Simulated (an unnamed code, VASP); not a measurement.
# Two plane-wave programs on TiO2

```xyz
6
Lattice="2.8712 0.0000 0.0000 -1.4356 2.4865 0.0000 0.0000 0.0000 9.4780" Properties=species:S:1:pos:R:3 pbc="T T T"
Ti    1.4356    0.8288    7.1085
Ti    0.0000    1.6577    2.3695
O     0.0000    1.6577    8.2311
O     0.0000    1.6577    5.9859
O     1.4356    0.8288    1.2469
O     1.4356    0.8288    3.4921
```

Alike in both runs: functional PBE; dispersion D3(BJ); k mesh 12 × 12 × 4; occupations gaussian, width 0.02 eV; no spin polarisation.

The unnamed code relaxed the structure, and its values are those at the end. VASP's run is a single point on that final structure, the one shown.

|  | VASP | unnamed code |
| --- | --- | --- |
| version | VASP 6.6.1 | unnamed code |
| potentials or method | VASP PAW PBE potentials, release 64 (Ti_sv, O_h) | scalar-relativistic, plane waves, PAW |
| plane-wave cutoff (eV) | 1340 | 420 |
| valence electrons in the cell | 48 | 48 |

|  | VASP | unnamed code | unnamed code less VASP |
| --- | --- | --- | --- |
| gap on the k mesh at the Fermi level (eV) | 0.54 | 0.55 | +0.009 |
| least direct gap on the mesh (eV) | 1.23 | 1.24 | +0.008 |
| pressure (GPa) | 0.3 | 0.0 | -0.36 |
| rms of the force components (eV/Å) | 0.033 | 0.003 | -0.0298 |

Time and hardware:

|  | unnamed code | VASP |
| --- | --- | --- |
| wall time | 30 s | not given |
| run on | 1 thread | 1 core |
| processor | Intel Xeon at 2.5 GHz (Skylake/Cascade Lake) | AMD EPYC 9R45 (Zen 5) |
| launch command | `dft run input.yaml --threads 1 --pin off --max-ram 2560MiB --backend cpu --events-out ev --progress --plain --runs-dir out` | `mpirun -np 1 vasp_std > vasp.out` |

Each time is that of a single run on a host shared with other jobs, which can slow it. The unnamed code's time covers its whole relaxation, of 2 steps. The unnamed code was a development build.
